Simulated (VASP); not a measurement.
**AgI: single point with r2SCAN**

The system is AgI.

```
Ag I
1.0
     0.00000    3.29903    3.29903
     3.29903    0.00000    3.29903
     3.29903    3.29903    0.00000
Ag I
1 1
Cartesian
  0.0000 0.0000 0.0000
  4.9485 4.9485 4.9485
```

This cell differs from its parent crystal: strained.

```json
{"Program": "VASP 6.6.1", "Task": "single point", "Functional": "r2SCAN", "Potentials or basis": "VASP PAW PBE potentials, release 64 (Ag, I)", "Cutoff": "550 eV", "k mesh": "8 × 8 × 8", "Occupations": "gaussian, width 0.02 eV", "Spin": "no spin polarisation", "Dipole correction": "no", "Further INCAR settings": "ALGO = Normal; EDIFF = 1e-06; NBANDS = 16"}
```

| Quantity | Value |
| --- | --- |
| Pressure | -0.4 GPa |
| Band gap on the k mesh | 1.79 eV |

Levels at points of the mesh, in eV from the valence-band top:
| k point | band 7 | band 8 | band 9 | band 10 | band 11 | band 12 |
| --- | --- | --- | --- | --- | --- | --- |
| (0.00, 0.00, 0.00) | 0.00 | 0.00 | 0.00 | 1.79 | 6.32 | 6.32 |
| (0.50, 0.00, 0.00) | -2.77 | -0.67 | -0.67 | 3.23 | 6.73 | 6.73 |
| (0.50, 0.50, 0.00) | -2.42 | -1.67 | -1.67 | 4.01 | 4.23 | 8.82 |

It took 100 s on 1 thread of Intel Xeon 8259CL (shared host), peak memory 0.23 GiB.

Caveat: the cell differs from its parent crystal (strained); the PAW data sets were made with another functional, which shifts forces and pressure a little; spin-orbit coupling is left out, which moves the levels of the heavy elements.
